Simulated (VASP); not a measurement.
# Si16HC16 (a cell with a defect) in VASP: a series of runs

Si16HC16 (a cell with a defect) is run at these levels: PBE; tasks: relaxation of the atoms, single point.

Everything below comes from runs of VASP 6.6.1. Logs are shortened: lines on timing, memory, paths and dates and some standing lists are left out, and cuts for length are marked.

### Step 1. The cell of the first run

The cell holds a defect, 33 atoms: a = 7.586 Å, b = 7.586 Å, c = 7.586 Å, α = 109.47°, β = 109.47°, γ = 109.47°.

### Step 2. Relaxation of the atoms, PBE

INCAR reads:

```
  PREC = Accurate
  ENCUT = 520
  EDIFF = 1E-7
  ISMEAR = -1
  SIGMA = 0.01
  LREAL = Auto
  LASPH = True
  NELM = 120
  ALGO = Normal
  ISIF = 2
  LWAVE = False
  LCHARG = False
  GGA = PE
  IBRION = 2
  NSW = 90
  EDIFFG = -0.02
  NELECT = 130.0
  GGA_COMPAT = False
  NELMIN = 4
```

KPOINTS reads:

```
regular mesh
0
Gamma
  1 1 1
```

POSCAR reads:

```
Si16HC16
1.0
   -4.3797050000      4.3797050000     -4.3797050000
    4.3797050000      4.3797050000      4.3797050000
    4.3797050000     -4.3797050000     -4.3797050000
Si C H
16 16 1
Direct
    0.0000000000      0.0000000000      0.7500000000
    0.0000000000      0.2500000000      0.5000000000
    0.0000000000      0.5000000000      0.2500000000
    0.0000000000      0.7500000000      0.0000000000
    0.2500000000      0.0000000000      0.5000000000
    0.2500000000      0.2500000000      0.2500000000
    0.2500000000      0.5000000000      0.0000000000
    0.2500000000      0.7500000000      0.7500000000
    0.5000000000      0.0000000000      0.2500000000
    0.5000000000      0.2500000000      0.0000000000
    0.5000000000      0.5000000000      0.7500000000
    0.5000000000      0.7500000000      0.5000000000
    0.7500000000      0.0000000000      0.0000000000
    0.7500000000      0.2500000000      0.7500000000
    0.7500000000      0.5000000000      0.5000000000
    0.7500000000      0.7500000000      0.2500000000
    0.0000000000      0.0000000000      0.0000000000
    0.0000000000      0.2500000000      0.7500000000
    0.0000000000      0.5000000000      0.5000000000
    0.0000000000      0.7500000000      0.2500000000
    0.2500000000      0.0000000000      0.7500000000
    0.2500000000      0.2500000000      0.5000000000
    0.2500000000      0.5000000000      0.2500000000
    0.2500000000      0.7500000000      0.0000000000
    0.5000000000      0.0000000000      0.5000000000
    0.5000000000      0.2500000000      0.2500000000
    0.5000000000      0.5000000000      0.0000000000
    0.5000000000      0.7500000000      0.7500000000
    0.7500000000      0.0000000000      0.2500000000
    0.7500000000      0.2500000000      0.0000000000
    0.7500000000      0.5000000000      0.7500000000
    0.7500000000      0.7500000000      0.5000000000
    0.0000000000      0.5000000000      0.0000000000
```

Potentials or basis: VASP PAW PBE potentials, release 64 (Si, C, H).

Started as:

```
$ cat potpaw_PBE.64/Si/POTCAR potpaw_PBE.64/C/POTCAR potpaw_PBE.64/H/POTCAR > POTCAR
$ mpirun -np 1 vasp_gam > vasp.out
```

OUTCAR:

```text
PREC = Accurate
   ENCUT = 520
   EDIFF = 1E-7
   ISMEAR = -1
   LREAL = Auto
   LASPH = True
   NELM = 120
   ISIF = 2
   GGA = PE
   IBRION = 2
   NSW = 90
   EDIFFG = -0.02
   NELECT = 130.0
   NELMIN = 4

 ion  position               nearest neighbor table
   1  0.000  0.000  0.750-  17 1.90  18 1.90  21 1.90  32 1.90   7 3.10  10 3.10  15 3.10  12 3.10
                            14 3.10   5 3.10   6 3.10   2 3.10   8 3.10  16 3.10   4 3.10  13 3.10
   2  0.000  0.250  0.500-  18 1.90  19 1.90  22 1.90  29 1.90   8 3.10  11 3.10  16 3.10   9 3.10
                            15 3.10   5 3.10   6 3.10   7 3.10   1 3.10  13 3.10   3 3.10  14 3.10
   3  0.000  0.500  0.250-  19 1.90  20 1.90  23 1.90  30 1.90  33 1.90  12 3.10   5 3.10  13 3.10
                            10 3.10   2 3.10   6 3.10   7 3.10   8 3.10   4 3.10  14 3.10  15 3.10
   4  0.000  0.750  0.000-  17 1.90  20 1.90  24 1.90  31 1.90  33 1.90   9 3.10   6 3.10  14 3.10
                            11 3.10   5 3.10   1 3.10   7 3.10   8 3.10   3 3.10  15 3.10  13 3.10
   5  0.250  0.000  0.500-  20 1.90  21 1.90  22 1.90  25 1.90  11 3.10  14 3.10   3 3.10  16 3.10
                             2 3.10   6 3.10   8 3.10   9 3.10  10 3.10   4 3.10   1 3.10  12 3.10
   6  0.250  0.250  0.250-  17 1.90  22 1.90  23 1.90  26 1.90  12 3.10  15 3.10   4 3.10  13 3.10
                             3 3.10   5 3.10   7 3.10   9 3.10  10 3.10   1 3.10  11 3.10   2 3.10
   7  0.250  0.500  0.000-  18 1.90  23 1.90  24 1.90  27 1.90  33 1.90  16 3.10   9 3.10   1 3.10
                            14 3.10   6 3.10   8 3.10   3 3.10  10 3.10  11 3.10   2 3.10  12 3.10
   8  0.250  0.750  0.750-  19 1.90  21 1.90  24 1.90  28 1.90  10 3.10  13 3.10   2 3.10  15 3.10
                             4 3.10   5 3.10   7 3.10   9 3.10   1 3.10   3 3.10  11 3.10  12 3.10
   9  0.500  0.000  0.250-  24 1.90  25 1.90  26 1.90  29 1.90   2 3.10  15 3.10   7 3.10   4 3.10
[... 18 lines left out ...]
  20  0.000  0.750  0.250-   3 1.90   4 1.90   5 1.90  16 1.90
  21  0.250  0.000  0.750-   1 1.90   5 1.90   8 1.90  10 1.90
  22  0.250  0.250  0.500-   2 1.90   5 1.90   6 1.90  11 1.90
[... 9 lines left out ...]
  32  0.750  0.750  0.500-   1 1.90  12 1.90  15 1.90  16 1.90
  33  0.000  0.500  0.000-   3 1.90   4 1.90   7 1.90  14 1.90

  LATTYP: Found a body centered cubic cell.
 ALAT       =     8.7594100000

  Lattice vectors:

 A1 = (  -4.3797050000,   4.3797050000,  -4.3797050000)
 A2 = (   4.3797050000,   4.3797050000,   4.3797050000)
 A3 = (   4.3797050000,  -4.3797050000,  -4.3797050000)

Analysis of symmetry for initial positions (statically):
=====================================================================
 Subroutine PRICEL returns:
 Original cell was already a primitive cell.

 Routine SETGRP: Setting up the symmetry group for a
 body centered cubic supercell.

 Subroutine GETGRP returns: Found 24 space group operations
 (whereof  6 operations were pure point group operations)
[... 171 lines left out ...]
   ISMEAR =    -1;   SIGMA  =   0.01  broadening in eV -4-tet -1-fermi 0-gaus
   EFERMI_NEDOS =   21; number of points for ismear=-14 and -15
   IALGO  =     38    algorithm
   IMIX   =      4    mixing-type and parameters
     AMIX     =   0.40;   BMIX     =  1.00
     AMIX_MAG =   1.60;   BMIX_MAG =  1.00
  volume/ion in A,a.u.               =      10.18        68.72
  Fermi-wavevector in a.u.,A,eV,Ry     =   1.192864  2.254187 19.360078  1.422926
  Thomas-Fermi vector in A             =   2.328892
   LORBIT       =      0    0 simple, 1 ext, 2 COOP (PROOUT), +10 PAW based schemes
   GGA     = PE    functional components
   LHFCALC =     F    Hartree Fock is set to
   AEXX    =    0.0000 exact exchange contribution
   IVDW    =     0    specifies the selected vdW correction
   LEPSILON=     F    determine dielectric tensor
   LRPA    =     F    only Hartree local field effects (RPA)
 conjugate gradient relaxation of ions
 non-spin polarized calculation
  energy-cutoff  :      520.00
  volume of cell :      336.04
 maximum number of plane-waves:      4475
   NGX = 29   NGY = 29   NGZ = 29

--------------------------------------- Ionic step        1  -------------------------------------------

 number of electron     129.9999987 magnetization

 Free energy of the ion-electron system (eV)
  ---------------------------------------------------
  ext. energy  EPLUGINS =         0.00000000
  ---------------------------------------------------
  free energy    TOTEN  =      -230.41060433 eV

  energy without entropy =     -230.41060433  energy(sigma->0) =     -230.41060433

------------------------ aborting loop because EDIFF is reached ----------------------------------------

  FORCE on cell =-STRESS in cart. coord.  units (eV):
  Direction    XX          YY          ZZ          XY          YZ          ZX
  --------------------------------------------------------------------------------------
  -------------------------------------------------------------------------------------
  Total       14.9719378     14.9719378     14.9719378     -0.0000000     -0.0000000     -0.0000000
  in kB       71.3828737     71.3828737     71.3828737     -0.0000000     -0.0000000     -0.0000000
  external PRESSURE =      71.3828737 kB  Pullay stress =       0.0000000 kB
[... 456 lines left out ...]
--------------------------------------- Ionic step        8  -------------------------------------------

 number of electron     129.9999993 magnetization

 Free energy of the ion-electron system (eV)
  ---------------------------------------------------
  ext. energy  EPLUGINS =         0.00000000
  ---------------------------------------------------
  free energy    TOTEN  =      -230.68165430 eV

  energy without entropy =     -230.68165430  energy(sigma->0) =     -230.68165430

 E-fermi :   8.3017     XC(G=0): -11.3466

 val. band max:        8.0421384751   @ k =   0.0000   0.0000   0.0000
 cond. band min:       9.3834873724   @ k =   0.0000   0.0000   0.0000
 fundamental gap:      1.3413488973
 Fermi energy:         8.3017379750

 k-point     1 :       0.0000    0.0000    0.0000
  band No.  band energies     occupation
      1      -7.3746      2.00000
      2      -4.7452      2.00000
      3      -4.4138      2.00000
      4      -4.4138      2.00000
      5      -4.3702      2.00000
      6      -4.3702      2.00000
[... 69 lines left out ...]
     76      13.3987      0.00000
     77      13.4213      0.00000
 [bands above 77 left out]

------------------------ aborting loop because EDIFF is reached ----------------------------------------

  FORCE on cell =-STRESS in cart. coord.  units (eV):
  Direction    XX          YY          ZZ          XY          YZ          ZX
  --------------------------------------------------------------------------------------
  -------------------------------------------------------------------------------------
  Total       15.3319011     15.3319011     15.3319011      0.0000000     -0.0000000      0.0000000
  in kB       73.0990987     73.0990987     73.0990987      0.0000000     -0.0000000      0.0000000
  external PRESSURE =      73.0990987 kB  Pullay stress =       0.0000000 kB
[... 48 lines left out ...]
  FREE ENERGIE OF THE ION-ELECTRON SYSTEM (eV)
  ---------------------------------------------------
  free  energy   TOTEN  =      -230.6816543044 eV

  energy  without entropy=     -230.6816543044  energy(sigma->0) =     -230.68165430

 reached required accuracy - stopping structural energy minimisation
```

Wall time 5.9 min (1 thread of Intel Xeon (Emerald Rapids), shared host); peak memory 0.45 GiB.

What came out:

```yaml
Free_energy: -230.6817 eV
Energy_gained_by_relaxing: 8.2 meV/atom
Ionic_steps: 8
Largest_force_after_relaxing: 0.014 eV/Å
```

Forces in eV/Å, atoms in the order of the input:
```
Si   0.014 -0.001 -0.001
Si   0.014  0.001  0.001
Si  -0.004  0.004  0.004
Si  -0.004 -0.004 -0.004
Si  -0.014  0.001 -0.001
Si  -0.001 -0.001  0.014
Si   0.004 -0.004  0.004
Si  -0.001 -0.014  0.001
Si   0.001 -0.014 -0.001
Si   0.001  0.014  0.001
Si   0.001 -0.001 -0.014
Si   0.001  0.001  0.014
Si  -0.001  0.014 -0.001
Si   0.004  0.004 -0.004
Si  -0.001  0.001 -0.014
Si  -0.014 -0.001  0.001
C    0.000  0.000  0.000
C   -0.008  0.000  0.000
C    0.000  0.000  0.000
C    0.008  0.000  0.000
C    0.000  0.000  0.000
C    0.000  0.000  0.000
C    0.000  0.000 -0.008
C    0.000  0.008  0.000
C    0.000  0.000  0.000
C    0.000  0.000  0.000
C    0.000  0.000  0.000
C    0.000  0.000  0.000
C    0.000  0.000  0.000
C    0.000 -0.008  0.000
C    0.000  0.000  0.008
C    0.000  0.000  0.000
H    0.000  0.000  0.000
```

The path:
| step | energy change (eV) | largest force (eV/Å) | pressure (GPa) |
| --- | --- | --- | --- |
| 1 | 0.0000 | 1.1794 | 7.14 |
| 2 | -0.1147 | 0.8826 | 7.63 |
| 3 | -0.2422 | 0.2511 | 7.33 |
| 4 | -0.2680 | 0.1102 | 7.32 |
| 5 | -0.2687 | 0.1382 | 7.32 |
| 6 | -0.2707 | 0.0390 | 7.31 |
| 7 | -0.2707 | 0.0447 | 7.31 |
| 8 | -0.2710 | 0.0142 | 7.31 |

Final structure:
```cif
data_structure
_symmetry_space_group_name_H-M 'P 1'
_symmetry_Int_Tables_number 1
_cell_length_a 7.5859
_cell_length_b 7.5859
_cell_length_c 7.5859
_cell_angle_alpha 109.471
_cell_angle_beta 109.471
_cell_angle_gamma 109.471
_cell_volume 336.04
loop_
_atom_site_label
_atom_site_type_symbol
_atom_site_fract_x
_atom_site_fract_y
_atom_site_fract_z
_atom_site_occupancy
Si1 Si 0.00000 0.99877 0.74776 1
Si2 Si 0.00000 0.24776 0.49877 1
Si3 Si 0.00000 0.50000 0.24444 1
Si4 Si 0.00000 0.74444 0.00000 1
Si5 Si 0.24898 0.00123 0.50123 1
Si6 Si 0.25224 0.25102 0.25224 1
Si7 Si 0.24444 0.50000 0.00000 1
Si8 Si 0.25224 0.75224 0.75102 1
Si9 Si 0.50123 0.00123 0.24898 1
Si10 Si 0.49877 0.24776 0.00000 1
Si11 Si 0.49877 0.50000 0.74776 1
Si12 Si 0.50123 0.74898 0.50123 1
Si13 Si 0.74776 0.99877 0.00000 1
Si14 Si 0.75556 0.25556 0.75556 1
Si15 Si 0.74776 0.50000 0.49877 1
Si16 Si 0.75102 0.75224 0.25224 1
C1 C 0.00000 0.99951 0.00000 1
C2 C 0.00000 0.24534 0.74534 1
C3 C 0.00000 0.50000 0.49951 1
C4 C 0.00000 0.75466 0.25466 1
C5 C 0.25000 0.00000 0.75000 1
C6 C 0.25000 0.25000 0.50000 1
C7 C 0.25466 0.50000 0.25466 1
C8 C 0.25466 0.75466 0.00000 1
C9 C 0.50049 0.00049 0.50049 1
C10 C 0.50000 0.25000 0.25000 1
C11 C 0.49951 0.50000 0.00000 1
C12 C 0.50000 0.75000 0.75000 1
C13 C 0.75000 0.00000 0.25000 1
C14 C 0.74534 0.24534 0.00000 1
C15 C 0.74534 0.50000 0.74534 1
C16 C 0.75000 0.75000 0.50000 1
H1 H 0.00000 0.50000 0.00000 1
```

Caveat: the k points lie up to 1.01 Å⁻¹ apart, too coarse for converged energies, forces and pressures; the cell carries a net charge on a neutralising background, which shifts energy and pressure; the cell is charged against a uniform background, so pressure and absolute levels hang on convention.

### Step 3. Single point, PBE, collinear spin

INCAR reads:

```
SYSTEM = Si16HC16
PREC = Accurate
ENCUT = 520
EDIFF = 1E-6
ISMEAR = -1
SIGMA = 0.01
LREAL = Auto
LASPH = .True.
NELM = 200
ALGO = Normal
ISIF = 2
LWAVE = .False.
LCHARG = .True.
ISPIN = 2
MAGMOM = 0 0 0 0 0 0 0.01 0 0 0 0 0.01 0 0 0 0 0.01 0.02 0.01 0.02 0.01 0.01 0.08 0.02 0.02 0.02 0.02 0.02 0 0.01 0.01 0.02 0.09
LORBIT = 11
NUPDOWN = 1.0
GGA = PE
LELF = .True.
LVHAR = .True.
NBANDS = 90
GGA_COMPAT = .False.
```

KPOINTS reads:

```
Automatic mesh
0
Gamma
  1 1 1
  0 0 0
```

POSCAR reads:

```
Si16HC16
1.0
   -4.3797050000      4.3797050000     -4.3797050000
    4.3797050000      4.3797050000      4.3797050000
    4.3797050000     -4.3797050000     -4.3797050000
Si C H
16 16 1
Direct
   -0.0004029952     -0.0014013501      0.7464302961
   -0.0003963737      0.2478301621      0.4977657171
   -0.0004224029      0.4999997717      0.2413366882
   -0.0004103016      0.7442363127     -0.0009145593
    0.2488612818      0.0013956419      0.5005488954
    0.2516828188      0.2506977068      0.2512499130
    0.2439853826      0.4999981734     -0.0008940100
    0.2517322514      0.7521510010      0.7498816701
    0.5010017798      0.0014269226      0.2478236548
    0.4982283053      0.2478623560     -0.0008244848
    0.4981679131      0.5000079914      0.7464068927
    0.5009590829      0.7492325396      0.5005406757
    0.7474611875     -0.0014116248     -0.0008240281
    0.7552021198      0.2556254360      0.7547390749
    0.7474555935      0.5000115305      0.4977536158
    0.7503137768      0.7521435804      0.2513148717
   -0.0003996845     -0.0007008463      0.0016272785
   -0.0004139548      0.2454440425      0.7466243731
   -0.0003905514      0.5000250017      0.5011190251
   -0.0004237728      0.7552183309      0.2566621496
    0.2496669296      0.0000552549      0.7513863377
    0.2495042474      0.2499599859      0.5012894704
    0.2547452397      0.4999933785      0.2565922819
    0.2542058198      0.7546284510      0.0011819289
    0.5002044658      0.0006246996      0.5022130486
    0.4996184675      0.2501123934      0.2513774330
    0.4989438786      0.5000297965      0.0016103824
    0.4995731448      0.7500860218      0.7513450107
    0.7496369048      0.0000261433      0.2513486639
    0.7444487700      0.2448347549      0.0013891347
    0.7449349899      0.4999722584      0.7465595286
    0.7495458027      0.7499605567      0.5013101339
   -0.0003818750      0.5001188436      0.0010150227
```

Potentials or basis: VASP PAW PBE potentials, release 64 (Si, C, H).

Started as:

```
$ cat potpaw_PBE.64/Si/POTCAR potpaw_PBE.64/C/POTCAR potpaw_PBE.64/H/POTCAR > POTCAR
$ mpirun -np 1 vasp_gam > vasp.out
```

It took 5.9 min on 1 thread of Intel Xeon 8481C, shared host; peak memory 0.54 GiB.

It converged, with:

| Item | Value |
| --- | --- |
| Free energy | -238.7867 eV |
| Pressure | 2.1 GPa |
| Largest force | 0.015 eV/Å |
| Net moment | 1.00 μB per cell |
| Site moments | Si -0.00; C +0.04, +0.05, +0.03 (each value once); H +0.00 μB |
| Valence electrons inside the program's atomic spheres | Si 1.67, 1.64 (each value once); C 2.51, 2.54, 2.55 (each value once); H 0.60 |

Forces in eV/Å, atoms in the order of the input:
```
Si   0.006  0.004  0.002
Si   0.002  0.000  0.004
Si  -0.003  0.004  0.001
Si   0.007  0.003  0.005
Si   0.002 -0.003  0.001
Si   0.005  0.006 -0.005
Si   0.005 -0.001  0.005
Si   0.003  0.003 -0.001
Si  -0.004 -0.004  0.003
Si  -0.001  0.005 -0.002
Si  -0.003  0.004 -0.003
Si  -0.004 -0.001 -0.001
Si   0.001  0.006  0.002
Si  -0.004  0.003  0.003
Si   0.002 -0.001 -0.001
Si  -0.003  0.005 -0.002
C   -0.005  0.005  0.008
C    0.007  0.002  0.002
C    0.005 -0.009 -0.002
C   -0.014  0.005  0.001
C    0.001 -0.009 -0.003
C    0.005 -0.007 -0.004
C   -0.004  0.004  0.013
C   -0.006 -0.012  0.000
C   -0.004  0.004  0.001
C    0.005 -0.007 -0.003
C   -0.011  0.008  0.000
C    0.006 -0.009 -0.003
C    0.009 -0.007 -0.006
C   -0.002  0.003 -0.001
C   -0.004  0.004 -0.013
C    0.007 -0.009 -0.003
H   -0.005  0.001  0.001
```

Stress tensor (GPa, compression positive):
```
 2.09  1.55  1.55
 1.55  2.07 -1.58
 1.55 -1.58  2.07
```

Caveat: the k points lie up to 1.01 Å⁻¹ apart, too coarse for converged energies, forces and pressures; the total moment is fixed, so each spin has its own Fermi level and the state may be an excited one.
